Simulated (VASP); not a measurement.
# GaN in VASP: notebook

The runs below take GaN through single point, with LDA.

All numbers are computed with VASP 6.6.1; they aren't measurements. Logs are shortened: lines on timing, memory, paths and dates and some standing lists are left out, and cuts for length are marked.

## Step 1: The cell of the first run

The cell holds a slab with vacuum, 2 atoms: a = 3.100 Å, b = 3.100 Å, c = 28.000 Å, α = 90.00°, β = 90.00°, γ = 120.00°.

## Step 2: Single point, LDA

INCAR

```
ALGO = Normal
DIPOL = 0.5 0.5 0.500
EDIFF = 1E-6
ENCUT = 520
GGA = CA
GGA_COMPAT = False
IDIPOL = 3
ISIF = 2
ISMEAR = 0
LASPH = True
LCHARG = True
LDIPOL = True
LELF = True
LREAL = False
LVACPOTAV = True
LVHAR = True
LWAVE = False
NBANDS = 16
NELM = 120
NELMDL = -8
PREC = Accurate
SIGMA = 0.02
```

KPOINTS

```
k-points
0
Gamma
  12 12 1
```

POSCAR

```
GaN
1.0
    3.1000000000      0.0000000000      0.0000000000
   -1.5500000000      2.6846787517      0.0000000000
    0.0000000000      0.0000000000     28.0000000000
Ga N
1 1
Direct
    0.3333333333      0.6666666667      0.5101964286
    0.6666666667      0.3333333333      0.4898035714
```

Potentials or basis: VASP PAW LDA potentials, release 64 (Ga_d, N).

Started as:

```console
cat potpaw_LDA.64/Ga_d/POTCAR potpaw_LDA.64/N/POTCAR > POTCAR
mpirun -np 1 vasp_std > vasp.out
```

OUTCAR:

```text
EDIFF = 1E-6
   ENCUT = 520
   GGA = CA
   ISIF = 2
   ISMEAR = 0
   LASPH = True
   LREAL = False
   NELM = 120
   NELMDL = -8
   PREC = Accurate

 ion  position               nearest neighbor table
   1  0.333  0.667  0.510-   2 1.88   2 1.88   2 1.88
   2  0.667  0.333  0.490-   1 1.88   1 1.88   1 1.88

  LATTYP: Found a hexagonal cell.
 ALAT       =     3.1000000000
 C/A-ratio  =     9.0322580645

  Lattice vectors:

 A1 = (   3.1000000000,   0.0000000000,   0.0000000000)
 A2 = (  -1.5500000000,   2.6846787517,   0.0000000000)
 A3 = (   0.0000000000,   0.0000000000,  28.0000000000)

Analysis of symmetry for initial positions (statically):
=====================================================================
 Subroutine PRICEL returns:
 Original cell was already a primitive cell.

 Routine SETGRP: Setting up the symmetry group for a
 hexagonal supercell.

 Subroutine GETGRP returns: Found  6 space group operations
 (whereof  6 operations were pure point group operations)
 out of a pool of 24 trial point group operations.

The static configuration has the point symmetry C_3v.

Analysis of symmetry for dynamics (positions and initial velocities):
=====================================================================
 Subroutine PRICEL returns:
 Original cell was already a primitive cell.

 Routine SETGRP: Setting up the symmetry group for a
 hexagonal supercell.

 Subroutine GETGRP returns: Found  6 space group operations
 (whereof  6 operations were pure point group operations)
 out of a pool of 24 trial point group operations.

The dynamic configuration has the point symmetry C_3v.

 Subroutine INISYM returns: Found  6 space group operations
 (whereof  6 operations are pure point group operations),
 and found     1 'primitive' translations

----------------------------------------------------------------------------------------

                                     Primitive cell

  volume of cell :     233.0301

  direct lattice vectors                    reciprocal lattice vectors
     3.100000000  0.000000000  0.000000000     0.322580645  0.186242022  0.000000000
    -1.550000000  2.684678752  0.000000000     0.000000000  0.372484045  0.000000000
     0.000000000  0.000000000 28.000000000     0.000000000  0.000000000  0.035714286

  length of vectors
     3.100000000  3.100000000 28.000000000     0.372484045  0.372484045  0.035714286

  position of ions in fractional coordinates (direct lattice)
     0.333333333  0.666666667  0.510196429
     0.666666667  0.333333333  0.489803571

  ion indices of the primitive-cell ions
   primitive index   ion index
                 1           1
                 2           2

----------------------------------------------------------------------------------------

 KPOINTS: k-points

Automatic generation of k-mesh.
 Grid dimensions read from file:
 generate k-points for:   12   12    1

 Generating k-lattice:

  Cartesian coordinates                     Fractional coordinates (reciprocal lattice)
     0.026881720  0.015520169  0.000000000     0.083333333 -0.000000000  0.000000000
     0.000000000  0.031040337  0.000000000     0.000000000  0.083333333  0.000000000
     0.000000000  0.000000000  0.035714286     0.000000000  0.000000000  1.000000000

  Length of vectors
     0.031040337  0.031040337  0.035714286

  Shift w.r.t. Gamma in fractional coordinates (k-lattice)
     0.000000000  0.000000000  0.000000000

 Subroutine IBZKPT returns following result:
 ===========================================

 Found     19 irreducible k-points:

 Following reciprocal coordinates:
            Coordinates               Weight
  0.000000  0.000000  0.000000      1.000000
  0.083333  0.000000  0.000000      6.000000
  0.166667  0.000000  0.000000      6.000000
  0.250000  0.000000  0.000000      6.000000
  0.333333  0.000000  0.000000      6.000000
  0.416667  0.000000  0.000000      6.000000
[... 11 lines left out ...]
  0.333333  0.250000  0.000000     12.000000
  0.333333  0.333333  0.000000      2.000000
   k-points           NKPTS =     19   k-points in BZ     NKDIM =     19   number of bands    NBANDS=     16
   number of dos      NEDOS =    301   number of ions     NIONS =      2
   total plane-waves  NPLWV = 120960
   dimension x,y,z NGX =    24 NGY =   24 NGZ =  210
   dimension x,y,z NGXF=    48 NGYF=   48 NGZF=  420
   ions per type =               1   1
   NGX,Y,Z   is equivalent  to a cutoff of  12.87, 12.87, 12.47 a.u.
   NGXF,Y,Z  is equivalent  to a cutoff of  25.74, 25.74, 24.94 a.u.
 SYSTEM =  unknown system
   PREC   = accura    normal or accurate (medium, high low for compatibility)
   ISTART =      0    job   : 0-new  1-cont  2-samecut
   ICHARG =      2    charge: 1-file 2-atom 10-const
   ISPIN  =      1    spin polarized calculation?
   LNONCOLLINEAR =      F non collinear calculations
   LSORBIT =      F    spin-orbit coupling
   LASPH  =      T    aspherical Exc in radial PAW
   ENCUT  =  520.0 eV  38.22 Ry    6.18 a.u.   5.76  5.76 52.06*2*pi/ulx,y,z
   NELM   =    120;   NELMIN=  2; NELMDL= -8     # of ELM steps
   EDIFF  = 0.1E-05   stopping-criterion for ELM
   LREAL  =      F    real-space projection
   EDIFFG = 0.1E-04   stopping-criterion for IOM
   NSW    =      0    number of steps for IOM
   IBRION =     -1    ionic relax: 0-MD 1-quasi-New 2-CG
   NFREE  =      0    steps in history (QN), initial steepest desc. (CG)
   ISIF   =      2    stress and relaxation
   ISYM   =      2    0-nonsym 1-usesym 2-fastsym
   POTIM  = 0.5000    time-step for ionic-motion
   TEBEG  =    0.0;   TEEND  =   0.0 temperature during run
   PSTRESS=    0.0 pullay stress
   NELECT =      18.0000    total number of electrons
   NUPDOWN=      -1.0000    fix difference up-down
   EMIN   =  10.00;   EMAX   =-10.00  energy-range for DOS
   EFERMI =   0.00;   METHOD = LEGACY
   ISMEAR =     0;   SIGMA  =   0.02  broadening in eV -4-tet -1-fermi 0-gaus
   EFERMI_NEDOS =   21; number of points for ismear=-14 and -15
   IALGO  =     38    algorithm
   IMIX   =      4    mixing-type and parameters
     AMIX     =   0.40;   BMIX     =  1.00
     AMIX_MAG =   1.60;   BMIX_MAG =  1.00
  volume/ion in A,a.u.               =     116.52       786.28
  Fermi-wavevector in a.u.,A,eV,Ry     =   0.697207  1.317530  6.613757  0.486097
  Thomas-Fermi vector in A             =   1.780470
   LORBIT       =      0    0 simple, 1 ext, 2 COOP (PROOUT), +10 PAW based schemes
   GGA     = CA    functional components
   LHFCALC =     F    Hartree Fock is set to
   AEXX    =    0.0000 exact exchange contribution
   IVDW    =     0    specifies the selected vdW correction
   LEPSILON=     F    determine dielectric tensor
   LRPA    =     F    only Hartree local field effects (RPA)
 non-spin polarized calculation
 Gauss-broadening in eV      SIGMA  =   0.02
  energy-cutoff  :      520.00
  volume of cell :      233.03
 maximum number of plane-waves:      6316
 NGX is ok and might be reduce to    24
   NGX = 11   NGY = 11   NGZ =105

 number of electron      18.0000003 magnetization

 dipolmoment           0.000000      0.000000     -0.138769 electrons x Angstroem

 Free energy of the ion-electron system (eV)
  ---------------------------------------------------
  ext. energy  EPLUGINS =         0.00000000
  ---------------------------------------------------
  free energy    TOTEN  =       -12.21662774 eV

  energy without entropy =      -12.21662774  energy(sigma->0) =      -12.21662774

 E-fermi :  -4.3950     XC(G=0):  -1.7286

 val. band max:       -4.5225843720   @ k =   0.0000   0.0000   0.0000
 cond. band min:      -3.1551255089   @ k =   0.0000   0.0000   0.0000
 fundamental gap:      1.3674588631
 Fermi energy:        -4.3950008390

 k-point     1 :       0.0000    0.0000    0.0000
  band No.  band energies     occupation
      1     -19.7895      2.00000
      2     -18.1660      2.00000
      3     -18.1660      2.00000
      4     -17.9103      2.00000
      5     -17.9103      2.00000
      6     -17.4768      2.00000
[... 8 lines left out ...]
     15       2.3587      0.00000
     16       2.6056      0.00000

 k-point     2 :       0.0833    0.0000    0.0000
  band No.  band energies     occupation
      1     -19.7403      2.00000
      2     -18.1696      2.00000
      3     -18.1522      2.00000
      4     -17.9189      2.00000
      5     -17.9079      2.00000
      6     -17.4245      2.00000
[... 8 lines left out ...]
     15       2.4811      0.00000
     16       2.7583      0.00000

 k-point     3 :       0.1667    0.0000    0.0000
  band No.  band energies     occupation
      1     -19.6178      2.00000
      2     -18.1685      2.00000
      3     -18.1179      2.00000
      4     -17.9400      2.00000
      5     -17.8975      2.00000
      6     -17.2618      2.00000
[... 8 lines left out ...]
     15       2.8179      0.00000
     16       3.1908      0.00000

 k-point     4 :       0.2500    0.0000    0.0000
  band No.  band energies     occupation
      1     -19.4850      2.00000
      2     -18.1478      2.00000
      3     -18.0814      2.00000
      4     -17.9624      2.00000
      5     -17.8710      2.00000
      6     -16.9655      2.00000
[... 8 lines left out ...]
     15       3.3260      0.00000
     16       3.6749      0.00000
[... 229 lines left out ...]
 k-point    17 :       0.2500    0.2500    0.0000
  band No.  band energies     occupation
      1     -19.3207      2.00000
      2     -18.0979      2.00000
      3     -18.0602      2.00000
      4     -17.9779      2.00000
      5     -17.8279      2.00000
      6     -15.8650      2.00000
[... 8 lines left out ...]
     15       4.7230      0.00000
     16       5.4440      0.00000

 k-point    18 :       0.3333    0.2500    0.0000
  band No.  band energies     occupation
      1     -19.3020      2.00000
      2     -18.0935      2.00000
      3     -18.0510      2.00000
      4     -17.9741      2.00000
      5     -17.8327      2.00000
      6     -15.5417      2.00000
[... 8 lines left out ...]
     15       5.3916      0.00000
     16       6.1426      0.00000

 k-point    19 :       0.3333    0.3333    0.0000
  band No.  band energies     occupation
      1     -19.2927      2.00000
      2     -18.0967      2.00000
      3     -18.0356      2.00000
      4     -17.9790      2.00000
      5     -17.8439      2.00000
      6     -15.4138      2.00000
[... 8 lines left out ...]
     15       6.2320      0.00000
     16       6.5352      0.00000

------------------------ aborting loop because EDIFF is reached ----------------------------------------

  FORCE on cell =-STRESS in cart. coord.  units (eV):
  Direction    XX          YY          ZZ          XY          YZ          ZX
  --------------------------------------------------------------------------------------
  -------------------------------------------------------------------------------------
  Total        0.4150539      0.4150539     -1.5373296      0.0000000      0.0000000      0.0000000
  in kB        2.8536653      2.8536653    -10.5697698      0.0000000      0.0000000      0.0000000
  external PRESSURE =      -1.6208131 kB  Pullay stress =       0.0000000 kB

 VOLUME and BASIS-vectors are now :
 -----------------------------------------------------------------------------
  energy-cutoff  :      520.00
  volume of cell :      233.03
      direct lattice vectors                 reciprocal lattice vectors
     3.100000000  0.000000000  0.000000000     0.322580645  0.186242022  0.000000000
    -1.550000000  2.684678752  0.000000000     0.000000000  0.372484045  0.000000000
     0.000000000  0.000000000 28.000000000     0.000000000  0.000000000  0.035714286

 POSITION                                       TOTAL-FORCE (eV/Angst)
 -----------------------------------------------------------------------------------
     -0.00000      1.78979     14.28550         0.000000     -0.000000     -2.681915
      1.55000      0.89489     13.71450        -0.000000      0.000000      2.681915
 -----------------------------------------------------------------------------------
    total drift:                               -0.000000      0.000000     -0.000551

  FREE ENERGIE OF THE ION-ELECTRON SYSTEM (eV)
  ---------------------------------------------------
  free  energy   TOTEN  =       -12.2166277376 eV

  energy  without entropy=      -12.2166277376  energy(sigma->0) =      -12.21662774

 vacuum level on the upper side and lower side of the slab        -0.485         2.533
```

Run time: 1.7 min. Hardware: 1 thread of Intel Xeon 8481C, shared host; peak memory 0.29 GiB.

Results:

```
Free energy            : -12.2166 eV
Largest force          : 2.682 eV/Å
Band gap on the k mesh : 1.37 eV
```

Forces in eV/Å, atoms in the order of the input:
```
Ga   0.000  0.000 -2.682
N    0.000  0.000  2.682
```

## Step 3: Single point, LDA

This run uses another cell than the first one.

INCAR

```
SYSTEM = GaN
  PREC = Accurate
  ENCUT = 520
  EDIFF = 1E-6
  ISMEAR = 0
  SIGMA = 0.02
  LREAL = .False.
  LASPH = .True.
  NELM = 120
  ALGO = Normal
  ISIF = 2
  LWAVE = .False.
  LCHARG = .False.
  LDIPOL = .True.
  IDIPOL = 3
  DIPOL = 0.5 0.5 0.500
  GGA = CA
  NBANDS = 16
  GGA_COMPAT = .False.
  NELMDL = -8
```

KPOINTS

```
Automatic mesh
0
Gamma
  12 12 1
  0 0 0
```

POSCAR

```
GaN
1.0
    3.1610000000      0.0000000000      0.0000000000
   -1.5805000000      2.7375063014      0.0000000000
    0.0000000000      0.0000000000     28.0000000000
Ga N
1 1
Direct
    0.3333333333      0.6666666667      0.5101964286
    0.6666666667      0.3333333333      0.4898035714
```

Potentials or basis: VASP PAW LDA potentials, release 64 (Ga_d, N).

Started as:

```console
cat potpaw_LDA.64/Ga_d/POTCAR potpaw_LDA.64/N/POTCAR > POTCAR
mpirun -np 1 vasp_std > vasp.out
```

Wall time 1.8 min (1 thread of Intel Xeon 8481C, shared host); peak memory 0.3 GiB.

The run converged. Its results:

```yaml
Free_energy: -12.1990 eV
Largest_force: 2.835 eV/Å
Band_gap_on_the_k_mesh: 1.46 eV
```

Forces on the atoms (eV/Å):
```
Ga   0.000  0.000 -2.835
N    0.000  0.000  2.835
```

Levels at points of the mesh, in eV from the valence-band top:
```
           k point  band 7  band 8  band 9  band 10  band 11  band 12
(0.00, 0.00, 0.00)   -3.49    0.00    0.00     1.46     4.00     4.52
(0.50, 0.00, 0.00)   -5.87   -1.53   -0.87     2.64     5.06     7.91
```

## Step 4: Single point, LDA

INCAR

```
ALGO = Normal
DIPOL = 0.5 0.5 0.500
EDIFF = 1E-6
ENCUT = 520
GGA_COMPAT = False
IDIPOL = 3
ISIF = 2
ISMEAR = 0
LASPH = True
LCHARG = True
LDIPOL = True
LELF = True
LREAL = False
LVACPOTAV = True
LVHAR = True
LWAVE = False
NBANDS = 16
NELM = 120
NELMDL = -8
PREC = Accurate
SIGMA = 0.02
```

KPOINTS

```
k-points
0
Gamma
  12 12 1
```

POSCAR

```
GaN
1.0
    3.1000000000      0.0000000000      0.0000000000
   -1.5500000000      2.6846787517      0.0000000000
    0.0000000000      0.0000000000     28.0000000000
Ga N
1 1
Direct
    0.3333333333      0.6666666667      0.5025535714
    0.6666666667      0.3333333333      0.4974464286
```

Started as:

```console
cat potpaw_LDA.64/Ga_d/POTCAR potpaw_LDA.64/N/POTCAR > POTCAR
mpirun -np 1 vasp_std > vasp.out
```

Run time: 1.8 min. Hardware: 1 thread of Intel Xeon 8481C, shared host; peak memory 0.29 GiB.

Results (log left out):

```
Free energy            : -12.8604 eV
Largest force          : 0.527 eV/Å
Band gap on the k mesh : 2.63 eV (least direct gap 2.65 eV)
```

Forces in eV/Å, atoms in the order of the input:
```
Ga   0.000  0.000 -0.527
N    0.000  0.000  0.527
```

Levels at points of the mesh, in eV from the valence-band top:
```csv
k point,band 6,band 7,band 8,band 9,band 10,band 11,band 12,band 13
"(0.00, 0.00, 0.00)",-12.32,-2.97,-0.02,-0.02,2.63,4.93,5.38,5.85
"(0.50, 0.00, 0.00)",-11.01,-6.35,-2.08,-0.40,4.62,5.96,8.72,9.44
```

## Step 5: The runs side by side

| cell | gap on the mesh (eV) | largest force (eV/Å) |
| --- | --- | --- |
| a = 3.100, b = 3.100, c = 28.000 Å, angles 90.0, 90.0, 120.0°, 2 atoms, atomic positions A | 1.37 | 2.68 |
| a = 3.161, b = 3.161, c = 28.000 Å, angles 90.0, 90.0, 120.0°, 2 atoms, atomic positions A | 1.46 | 2.84 |
| a = 3.100, b = 3.100, c = 28.000 Å, angles 90.0, 90.0, 120.0°, 2 atoms, atomic positions B | 2.63 | 0.53 |

Alike in all rows: task single point; level LDA; potentials or basis VASP PAW LDA potentials, release 64 (Ga_d, N); no spin polarisation; k mesh 12 × 12 × 1; cutoff (eV) 520; smearing gaussian 0.02 eV.

Absolute energies hang on the potentials; compare differences alone.
